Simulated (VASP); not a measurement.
# BeTe (F-43m) in VASP: a series of runs

The runs below take BeTe through elastic constants, with LDA.

Program: VASP 6.6.1. These are calculated values, not measurements. Logs are shortened: lines on timing, memory, paths and dates and some standing lists are left out, and cuts for length are marked.

## Step 1: The cell of the first run

Symmetry: F-43m, No. 216, cubic system. Conventional cell: a = 5.527 Å, b = 5.527 Å, c = 5.527 Å, α = 90.00°, β = 90.00°, γ = 90.00°. Be (site symmetry -43m) has 4 Te at 2.39 Å within 3.2 Å. Te (site symmetry -43m) has 4 Be at 2.39 Å within 3.2 Å.

## Step 2: Elastic constants, LDA

Contents of INCAR:

```
SYSTEM = BeTe
PREC     = Accurate       ! precision mode
ENCUT    = 600            ! plane-wave cutoff, eV
EDIFF    = 1E-8           ! SCF threshold, eV
ISMEAR   = 0              ! smearing method
SIGMA    = 0.01           ! smearing width, eV
LREAL    = .FALSE.        ! projectors in reciprocal space
LASPH    = .TRUE.         ! aspherical terms in the spheres
NELM     = 60             ! most SCF steps
ALGO     = Normal         ! electronic algorithm
ISIF     = 3              ! what is computed and relaxed
LWAVE    = .FALSE.        ! write WAVECAR
LCHARG   = .TRUE.         ! write CHGCAR
GGA      = CA             ! functional
IBRION   = 6              ! ionic algorithm
NFREE    = 2            
POTIM    = 0.015          ! step
NSW      = 1              ! ionic steps
```

Contents of KPOINTS:

```
Automatic mesh
0
G
  8 8 8
  0 0 0
```

Contents of POSCAR:

```
BeTe
1.0
    0.0000000000      2.7633605175      2.7633605175
    2.7633605175      0.0000000000      2.7633605175
    2.7633605175      2.7633605175      0.0000000000
Be Te
1 1
Direct
    0.0000000000      0.0000000000      0.0000000000
    0.7500000000      0.7500000000      0.7500000000
```

Potentials or basis: VASP PAW LDA potentials, release 64 (Be, Te).

On the command line:

```
cat potpaw_LDA.64/Be/POTCAR potpaw_LDA.64/Te/POTCAR > POTCAR
mpirun -np 1 vasp_std > vasp.out
```

OUTCAR:

```text
SYSTEM = BeTe
   PREC = Accurate
   ENCUT = 600
   EDIFF = 1E-8
   ISMEAR = 0
   LREAL = .FALSE.
   LASPH = .TRUE.
   NELM = 60
   ISIF = 3
   GGA = CA
   IBRION = 6
   NFREE = 2
   POTIM = 0.015
   NSW = 1

 ion  position               nearest neighbor table
   1  0.000  0.000  0.000-   2 2.39   2 2.39   2 2.39   2 2.39
   2  0.750  0.750  0.750-   1 2.39   1 2.39   1 2.39   1 2.39

  LATTYP: Found a face centered cubic cell.
 ALAT       =     5.5267210350

  Lattice vectors:

 A1 = (   0.0000000000,   2.7633605175,   2.7633605175)
 A2 = (   2.7633605175,   0.0000000000,   2.7633605175)
 A3 = (   2.7633605175,   2.7633605175,   0.0000000000)

Analysis of symmetry for initial positions (statically):
=====================================================================
 Subroutine PRICEL returns:
 Original cell was already a primitive cell.

 Routine SETGRP: Setting up the symmetry group for a
 face centered cubic supercell.

 Subroutine GETGRP returns: Found 24 space group operations
 (whereof 24 operations were pure point group operations)
 out of a pool of 48 trial point group operations.

The static configuration has the point symmetry T_d .

Analysis of symmetry for dynamics (positions and initial velocities):
=====================================================================
 Subroutine PRICEL returns:
 Original cell was already a primitive cell.

 Routine SETGRP: Setting up the symmetry group for a
 face centered cubic supercell.

 Subroutine GETGRP returns: Found 24 space group operations
 (whereof 24 operations were pure point group operations)
 out of a pool of 48 trial point group operations.

The dynamic configuration has the point symmetry T_d .

 Subroutine INISYM returns: Found 24 space group operations
 (whereof 24 operations are pure point group operations),
 and found     1 'primitive' translations

----------------------------------------------------------------------------------------

                                     Primitive cell

  volume of cell :      42.2029

  direct lattice vectors                    reciprocal lattice vectors
     0.000000000  2.763360517  2.763360517    -0.180939113  0.180939113  0.180939113
     2.763360517  0.000000000  2.763360517     0.180939113 -0.180939113  0.180939113
     2.763360517  2.763360517  0.000000000     0.180939113  0.180939113 -0.180939113

  length of vectors
     3.907981922  3.907981922  3.907981922     0.313395736  0.313395736  0.313395736

  position of ions in fractional coordinates (direct lattice)
     0.000000000  0.000000000  0.000000000
     0.750000000  0.750000000  0.750000000

  ion indices of the primitive-cell ions
   primitive index   ion index
                 1           1
                 2           2

----------------------------------------------------------------------------------------

 KPOINTS: Automatic mesh

Automatic generation of k-mesh.
 Grid dimensions read from file:
 generate k-points for:    8    8    8

 Generating k-lattice:

[... 107 lines left out ...]
  ---------------------------------------------------
  free energy    TOTEN  =        -8.72345590 eV

  energy without entropy =       -8.72345590  energy(sigma->0) =       -8.72345590

------------------------ aborting loop because EDIFF is reached ----------------------------------------

  FORCE on cell =-STRESS in cart. coord.  units (eV):
  Direction    XX          YY          ZZ          XY          YZ          ZX
  --------------------------------------------------------------------------------------
  -------------------------------------------------------------------------------------
  Total        0.3365973      0.3365973      0.3365973      0.0000000     -0.0000000      0.0000000
  in kB       12.7784605     12.7784605     12.7784605      0.0000000     -0.0000000      0.0000000
  external PRESSURE =      12.7784605 kB  Pullay stress =       0.0000000 kB
[... 89 lines left out ...]
  FREE ENERGIE OF THE ION-ELECTRON SYSTEM (eV)
  ---------------------------------------------------
  free  energy   TOTEN  =        -8.7150713043 eV

  energy  without entropy=       -8.7150713043  energy(sigma->0) =       -8.71507130

[... ionic steps 4 to 14 ...]

--------------------------------------- Ionic step       15  -------------------------------------------

 number of electron       8.0000000 magnetization

------------------------ aborting loop because EDIFF is reached ----------------------------------------
[... 67 lines left out ...]
--------------------------------------- Ionic step       17  -------------------------------------------

 number of electron       8.0000000 magnetization

 Free energy of the ion-electron system (eV)
  ---------------------------------------------------
  ext. energy  EPLUGINS =         0.00000000
  ---------------------------------------------------
  free energy    TOTEN  =        -8.72260669 eV

  energy without entropy =       -8.72260669  energy(sigma->0) =       -8.72260669

 E-fermi :   5.7391     XC(G=0):  -9.4902

 val. band max:        5.6448336178   @ k =   0.0000   0.0000   0.0000
 cond. band min:       7.3286526862   @ k =   0.0000   0.5000   0.5000
 fundamental gap:      1.6838190685
 Fermi energy:         5.7391114525

 k-point     1 :       0.0000    0.0000    0.0000
  band No.  band energies     occupation
      1      -7.1057      2.00000
      2       5.5478      2.00000
      3       5.5973      2.00000
      4       5.6448      2.00000
      5       9.1003      0.00000
      6       9.1313      0.00000
      7       9.1648      0.00000
      8       9.7427      0.00000
[... 243 lines left out ...]
 k-point    24 :      -0.3750    0.2500    0.1250
  band No.  band energies     occupation
      1      -5.3651      2.00000
      2       0.1653      2.00000
      3       2.5053      2.00000
      4       3.5015      2.00000
      5       9.6860      0.00000
      6      10.0222      0.00000
      7      12.4019      0.00000
      8      13.4492      0.00000

 [... further k-points ...]

------------------------ aborting loop because EDIFF is reached ----------------------------------------

  FORCE on cell =-STRESS in cart. coord.  units (eV):
  Direction    XX          YY          ZZ          XY          YZ          ZX
  --------------------------------------------------------------------------------------
  -------------------------------------------------------------------------------------
  Total        0.3372641      0.3390549      0.3390549      0.0000000     -0.0867561      0.0000000
  in kB       12.8037751     12.8717602     12.8717602      0.0000000     -3.2935771      0.0000000
  external PRESSURE =      12.8490985 kB  Pullay stress =       0.0000000 kB
[... 17 lines left out ...]
  FREE ENERGIE OF THE ION-ELECTRON SYSTEM (eV)
  ---------------------------------------------------
  free  energy   TOTEN  =        -8.7226066919 eV

  energy  without entropy=       -8.7226066919  energy(sigma->0) =       -8.72260669

 INTERNAL STRAIN TENSORS FROM STRAINED CELLS
 ============================================

 INTERNAL STRAIN TENSOR FOR ION    1 for displacements in x,y,z  (eV/Angst):
          X           Y           Z          XY          YZ          ZX
  --------------------------------------------------------------------------------
  x    -0.00000     0.00000    -0.00000     0.00000    -5.78098     0.00000
  y    -0.00000     0.00000    -0.00000     0.00000    -0.00000    -5.78097
  z    -0.00000    -0.00000     0.00000    -5.78048    -0.00000     0.00000

 INTERNAL STRAIN TENSORS FROM DISPLACED ATOMS
 ============================================

 INTERNAL STRAIN TENSOR FOR ION    1 for displacements in x,y,z  (eV/Angst):
          X           Y           Z          XY          YZ          ZX
  --------------------------------------------------------------------------------
  x     0.00000    -0.00000    -0.00000     0.00000    -5.78322     0.00000
  y    -0.00000     0.00000    -0.00000     0.00000     0.00000    -5.78322
  z    -0.00000    -0.00000     0.00000    -5.78322     0.00000     0.00000

 INTERNAL STRAIN TENSOR FOR ION    2 for displacements in x,y,z  (eV/Angst):
          X           Y           Z          XY          YZ          ZX
  --------------------------------------------------------------------------------
  x    -0.00000     0.00000     0.00000     0.00000     5.77466     0.00000
  y     0.00000    -0.00000     0.00000     0.00000     0.00000     5.77466
  z     0.00000     0.00000    -0.00000     5.77466     0.00000     0.00000

 Eigenvectors and eigenvalues of the dynamical matrix
 ----------------------------------------------------

   1 f  =   14.800216 THz    92.992501 2PiTHz  493.682072 cm-1    61.208748 meV
             X         Y         Z           dx          dy          dz
      0.000000  0.000000  0.000000     0.966446    0.000000    0.000000
      4.145041  4.145041  4.145041    -0.256870    0.000000    0.000000
[... 21 lines left out ...]
   6 f/i=    0.000225 THz     0.001417 2PiTHz    0.007520 cm-1     0.000932 meV
             X         Y         Z           dx          dy          dz
      0.000000  0.000000  0.000000    -0.209471    0.124676    0.080993
      4.145041  4.145041  4.145041    -0.788113    0.469081    0.304727

--------------------------------------------------------------------------------------------------------

 ELASTIC MODULI CONTR FROM IONIC RELAXATION (kBar)
 Direction    XX          YY          ZZ          XY          YZ          ZX
 --------------------------------------------------------------------------------
 XX          -0.0000      0.0000      0.0000     -0.0000      0.0000     -0.0000
 YY           0.0000     -0.0000     -0.0000     -0.0000     -0.0000      0.0000
 ZZ           0.0000     -0.0000     -0.0000      0.0000     -0.0000     -0.0000
 XY          -0.0000     -0.0000      0.0000   -168.0267      0.0000      0.0000
 YZ           0.0000     -0.0000     -0.0000      0.0000   -168.0267      0.0000
 ZX          -0.0000      0.0000     -0.0000      0.0000      0.0000   -168.0267
 --------------------------------------------------------------------------------

 TOTAL ELASTIC MODULI (kBar)
 Direction    XX          YY          ZZ          XY          YZ          ZX
 --------------------------------------------------------------------------------
 XX        1097.8739    464.4942    464.4942      0.0000      0.0000     -0.0000
 YY         464.4942   1097.8739    464.4942      0.0000      0.0000     -0.0000
 ZZ         464.4942    464.4942   1097.8739     -0.0000     -0.0000     -0.0000
 XY           0.0000      0.0000     -0.0000    546.6089      0.0000      0.0000
 YZ           0.0000      0.0000     -0.0000      0.0000    546.6089      0.0000
 ZX          -0.0000     -0.0000     -0.0000      0.0000      0.0000    546.6089
 --------------------------------------------------------------------------------
```

Wall time 2.8 min (1 thread of Intel Xeon Platinum 8488C (Sapphire Rapids), shared host); peak memory 0.25 GiB.

What came out:

* Elastic constants C11, C12, C44: 111, 48, 55 GPa
* Voigt bulk modulus: 69 GPa
* Highest phonon frequency at Γ, LO-TO splitting left out: 494 cm⁻¹

Phonon frequencies in cm⁻¹ (negative: imaginary):
```tsv
q point	frequencies
(0.000, 0.000, 0.000)	0 0 0 494 494 494
```

Elastic tensor in Voigt notation (GPa, in the Cartesian axes of the cell as first typed):
```
111  48  48   0   0   0
 48 111  48   0   0   0
 48  48 111   0   0   0
  0   0   0  55   0   0
  0   0   0   0  55   0
  0   0   0   0   0  55
```

Clamped-ion elastic tensor (GPa):
```
111  48  48   0   0   0
 48 111  48   0   0   0
 48  48 111   0   0   0
  0   0   0  71   0   0
  0   0   0   0  71   0
  0   0   0   0   0  71
```

On the elastic constants: the cell is under a pressure of 1.3 GPa, the mean of the first three numbers on OUTCAR's first "in kB" line. By convention, VASP's IBRION = 6 tables give the curvature of the energy in logarithmic strain, while the moduli and stability follow from the slopes of stress against strain. In a stressed cell the two differ by the pressure in the nine constants of the upper-left block (C11, C12, …, C33). So 1.3 GPa was added to those nine, and the others, such as C44, are unchanged. That makes C11 111 GPa in place of 110, and the Voigt bulk modulus 69 GPa in place of 68. The table in the OUTCAR excerpt is as VASP printed it.

Caveat: the cell is under stress, which shifts elastic constants; spin-orbit coupling is left out, which moves the levels of the heavy elements.

## Step 3: Elastic constants, LDA

This run uses another cell than the first one, of 21.42 Å³/atom.

Contents of INCAR:

```
PREC = Accurate
ENCUT = 600
EDIFF = 1E-8
ISMEAR = 0
SIGMA = 0.01
LREAL = F
LASPH = T
NELM = 100
ALGO = Normal
ISIF = 3
LWAVE = F
LCHARG = F
IBRION = 6
NFREE = 2
POTIM = 0.015
NSW = 1
```

Contents of KPOINTS:

```
regular mesh
0
Gamma
  8 8 8
```

Contents of POSCAR:

```
BeTe
1.0
    0.0000000000      2.7772235934      2.7772235934
    2.7772235934      0.0000000000      2.7772235934
    2.7772235934      2.7772235934      0.0000000000
Be Te
1 1
Direct
    0.0000000000      0.0000000000      0.0000000000
    0.7500000000      0.7500000000      0.7500000000
```

Potentials or basis: VASP PAW LDA potentials, release 64 (Be, Te).

On the command line:

```
cat potpaw_LDA.64/Be/POTCAR potpaw_LDA.64/Te/POTCAR > POTCAR
mpirun -np 1 vasp_std > vasp.out
```

OUTCAR:

```text
PREC = Accurate
   ENCUT = 600
   EDIFF = 1E-8
   ISMEAR = 0
   LREAL = F
   LASPH = T
   NELM = 100
   ISIF = 3
   IBRION = 6
   NFREE = 2
   POTIM = 0.015
   NSW = 1

 ion  position               nearest neighbor table
   1  0.000  0.000  0.000-   2 2.41   2 2.41   2 2.41   2 2.41
   2  0.750  0.750  0.750-   1 2.41   1 2.41   1 2.41   1 2.41

  LATTYP: Found a face centered cubic cell.
 ALAT       =     5.5544471868

  Lattice vectors:

 A1 = (   0.0000000000,   2.7772235934,   2.7772235934)
 A2 = (   2.7772235934,   0.0000000000,   2.7772235934)
 A3 = (   2.7772235934,   2.7772235934,   0.0000000000)

Analysis of symmetry for initial positions (statically):
=====================================================================
 Subroutine PRICEL returns:
 Original cell was already a primitive cell.

[... 683 lines left out ...]
  x     0.00000     0.00000     0.00000     0.00000    -5.34106     0.00000
  y     0.00000     0.00000     0.00000     0.00000     0.00000    -5.34106
  z     0.00000     0.00000     0.00000    -5.34106     0.00000     0.00000

 INTERNAL STRAIN TENSOR FOR ION    2 for displacements in x,y,z  (eV/Angst):
          X           Y           Z          XY          YZ          ZX
  --------------------------------------------------------------------------------
  x     0.00000    -0.00000    -0.00000     0.00000     5.33236     0.00000
  y    -0.00000     0.00000    -0.00000     0.00000     0.00000     5.33236
  z    -0.00000    -0.00000     0.00000     5.33236     0.00000     0.00000

 Eigenvectors and eigenvalues of the dynamical matrix
 ----------------------------------------------------

   1 f  =   14.503432 THz    91.127749 2PiTHz  483.782409 cm-1    59.981347 meV
             X         Y         Z           dx          dy          dz
      0.000000  0.000000  0.000000     0.000000    0.966445    0.000000
      4.165835  4.165835  4.165835     0.000000   -0.256874    0.000000
[... 21 lines left out ...]
   6 f/i=    0.000276 THz     0.001737 2PiTHz    0.009220 cm-1     0.001143 meV
             X         Y         Z           dx          dy          dz
      0.000000  0.000000  0.000000     0.000000   -0.256874    0.000000
      4.165835  4.165835  4.165835     0.000000   -0.966445    0.000000

--------------------------------------------------------------------------------------------------------

 ELASTIC MODULI CONTR FROM IONIC RELAXATION (kBar)
 Direction    XX          YY          ZZ          XY          YZ          ZX
 --------------------------------------------------------------------------------
 XX          -0.0000     -0.0000     -0.0000      0.0000      0.0000      0.0000
 YY          -0.0000     -0.0000     -0.0000      0.0000      0.0000      0.0000
 ZZ          -0.0000     -0.0000     -0.0000      0.0000      0.0000      0.0000
 XY           0.0000      0.0000      0.0000   -146.9934     -0.0000      0.0000
 YZ           0.0000      0.0000      0.0000     -0.0000   -146.9934     -0.0000
 ZX           0.0000      0.0000      0.0000      0.0000      0.0000   -146.9934
 --------------------------------------------------------------------------------

 TOTAL ELASTIC MODULI (kBar)
 Direction    XX          YY          ZZ          XY          YZ          ZX
 --------------------------------------------------------------------------------
 XX        1064.2151    436.9860    436.9860      0.0000     -0.0000      0.0000
 YY         436.9860   1064.2151    436.9860      0.0000      0.0000      0.0000
 ZZ         436.9860    436.9860   1064.2151     -0.0000      0.0000     -0.0000
 XY           0.0000      0.0000     -0.0000    533.6158     -0.0000      0.0000
 YZ          -0.0000      0.0000      0.0000     -0.0000    533.6158     -0.0000
 ZX           0.0000      0.0000     -0.0000      0.0000      0.0000    533.6158
 --------------------------------------------------------------------------------
```

OSZICAR:

```text
N       E                     dE             d eps       ncg     rms          rms(c)
DAV:   1     0.217433836740E+02    0.21743E+02   -0.37364E+03   464   0.921E+02
DAV:   2    -0.811206589863E+01   -0.29855E+02   -0.29238E+02   632   0.958E+01
[... 178 lines left out ...]
DAV:   1    -0.872518570537E+01    0.54631E-03   -0.33385E-01  1520   0.336E+00    0.147E-01
DAV:   2    -0.872577743444E+01   -0.59173E-03   -0.71699E-03  2016   0.694E-01    0.671E-02
DAV:   3    -0.872573474226E+01    0.42692E-04   -0.88465E-05  2096   0.694E-02    0.210E-02
DAV:   4    -0.872573219393E+01    0.25483E-05   -0.90214E-06  2040   0.218E-02    0.364E-03
DAV:   5    -0.872573201546E+01    0.17847E-06   -0.15186E-06  1800   0.865E-03    0.302E-03
DAV:   6    -0.872573201908E+01   -0.36222E-08   -0.73614E-08  1960   0.227E-03
  17 F= -.87257320E+01 E0= -.87257320E+01  d E =-.418169E-37
```

Wall time 3.2 min (1 thread of Intel Xeon Platinum 8488C (Sapphire Rapids), shared host); peak memory 0.25 GiB.

What came out:

```
Elastic constants C11, C12, C44                         : 107, 44, 53 GPa
Voigt bulk modulus                                      : 65 GPa
Highest phonon frequency at Γ, LO-TO splitting left out : 484 cm⁻¹
```

Phonon frequencies in cm⁻¹ (negative: imaginary):
```csv
q point,frequencies
"(0.000, 0.000, 0.000)",0 0 0 484 484 484
```

Elastic tensor in Voigt notation (GPa, in the Cartesian axes of the cell as first typed):
```
107  44  44   0   0   0
 44 107  44   0   0   0
 44  44 107   0   0   0
  0   0   0  53   0   0
  0   0   0   0  53   0
  0   0   0   0   0  53
```

Clamped-ion elastic tensor (GPa):
```
107  44  44   0   0   0
 44 107  44   0   0   0
 44  44 107   0   0   0
  0   0   0  68   0   0
  0   0   0   0  68   0
  0   0   0   0   0  68
```

On the elastic constants: here the cell is under a pressure of 0.27 GPa, so 0.27 GPa was added to the nine constants of the upper-left block (C11, C12, …, C33). That makes C11 107 GPa in place of 106. The table in the OUTCAR excerpt is as VASP printed it.

Caveat: spin-orbit coupling is left out, which moves the levels of the heavy elements.
